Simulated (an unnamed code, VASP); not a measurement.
## Two plane-wave programs on Si17O32

```
Si O
1.0
   -10.08958    0.00000    0.00000
     0.00000   -8.66704    0.00000
    -0.23902    0.00000    8.31662
Si O
17 32
Direct
  0.44578 0.62357 0.67907
  0.45133 0.31631 0.83300
  0.45207 0.32433 0.20269
  0.43877 0.65589 0.32285
  0.21605 0.15386 0.70518
  0.24144 0.82167 0.82800
  0.20805 0.83199 0.19845
  0.19972 0.16228 0.33476
  0.99210 0.68493 0.72740
  0.97415 0.34302 0.83966
  0.95271 0.33290 0.21863
  0.95379 0.67247 0.35048
  0.72019 0.18371 0.71829
  0.76264 0.85178 0.85573
  0.70080 0.82690 0.22518
  0.69680 0.16540 0.34334
  0.67158 0.58358 0.61346
  0.43503 0.26449 0.01962
  0.42415 0.50893 0.20389
  0.59518 0.71176 0.32038
  0.38016 0.60641 0.49913
  0.61023 0.30838 0.78657
  0.70288 0.74111 0.72106
  0.39314 0.48819 0.80575
  0.59872 0.29620 0.27299
  0.20949 0.77722 0.01354
  0.17423 0.01363 0.22128
  0.34926 0.22774 0.31567
  0.17660 0.11573 0.52209
  0.39256 0.78599 0.76522
  0.37127 0.20255 0.71529
  0.19855 0.00022 0.81207
  0.35626 0.80356 0.26265
  0.94733 0.30139 0.02713
  0.91791 0.51028 0.26483
  0.10144 0.72678 0.29654
  0.94546 0.66420 0.54449
  0.12137 0.28908 0.77983
  0.14967 0.71436 0.71683
  0.95729 0.52779 0.82462
  0.09929 0.29771 0.28346
  0.70798 0.79596 0.03248
  0.65848 0.00425 0.25751
  0.84843 0.21478 0.30333
  0.68230 0.14137 0.53616
  0.92310 0.82835 0.82855
  0.86666 0.25843 0.72795
  0.71731 0.02910 0.82880
  0.84587 0.79969 0.29744
```

Alike in both runs: functional PBEsol; k mesh 2 × 2 × 2; occupations gaussian, width 0.02 eV; no spin polarisation.

The unnamed code relaxed the structure, and its values are those at the end. VASP's run is a single point on that final structure, the one shown.

|  | VASP | unnamed code |
| --- | --- | --- |
| version | VASP 6.6.1 | unnamed code |
| potentials or method | VASP PAW PBE potentials, release 64 (Si, O) | scalar-relativistic, plane waves, PAW |
| plane-wave cutoff (eV) | 520 | 420 |
| valence electrons in the cell | 260 | 260 |

|  | VASP | unnamed code | unnamed code less VASP |
| --- | --- | --- | --- |
| rms of the force components (eV/Å) | 0.015 | 0.006 | -0.0089 |

VASP's potentials were made for PBE, not for PBEsol, and the unnamed code warns of the same on its side. With one functional, cell and mesh, what is left measures potentials, basis and numerics.

Run times:

|  | unnamed code | VASP |
| --- | --- | --- |
| wall time | 5.7 min | not given |
| run on | 4 threads | 4 cores (one MPI rank each) |
| processor | Intel Xeon Platinum 8488C (Sapphire Rapids) | Intel Xeon Platinum 8488C (Sapphire Rapids) |
| launch command | `dft run input.yaml --threads 4 --pin off --max-ram 10240MiB --backend cpu --events-out ev --progress --plain --runs-dir out` | `mpirun -np 4 vasp_std > vasp.out` |

Each run was timed once on a host shared with other jobs, which can slow it. The unnamed code's time covers its whole relaxation, of 39 steps. The unnamed code was a development build. These times show the scale of the cost.
